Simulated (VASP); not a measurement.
Runs of VASP 6.6.1 on AlCu (rocksalt type). The structure is that of space group Fm-3m (No. 225), or close to it. The cells are those of the table. 

| cell | gap on the mesh (eV) | pressure (GPa) |
| --- | --- | --- |
| a = 3.003 Å, angles 60.0°, 2 atoms | none | (a) |
| a = 3.235 Å, angles 60.0°, 2 atoms | none | 35.5 |
| a = 3.414 Å, angles 60.0°, 2 atoms | none | (b) |
| a = 3.123 Å, angles 60.0°, 2 atoms | none | 65.4 |
| a = 2.855 Å, angles 60.0°, 2 atoms | none | 210.8 |

Alike in all rows: task single point; level LDA; potentials or basis VASP PAW LDA potentials, release 64 (Cu, Al); no spin polarisation; k mesh 14 × 14 × 14; cutoff (eV) 600; smearing fermi-dirac 0.08 eV.

**Question.** Fill in the values left out.

**Answer.** (a) 114.2; (b) 7.1.

Caveats: the cell stands under pressure.

A gap of «none» marks levels without a gap at the run's occupations.

Time and hardware: 5 timed runs behind this (LDA single point; inputs of 2 atoms) needed 15 to 55 s of wall time each (median 44 s), on one MPI rank of Intel Xeon (Emerald Rapids) or Intel Xeon 8481C. Launch command: `mpirun -np 1 vasp_std > vasp.out`. The hosts were shared with other jobs.
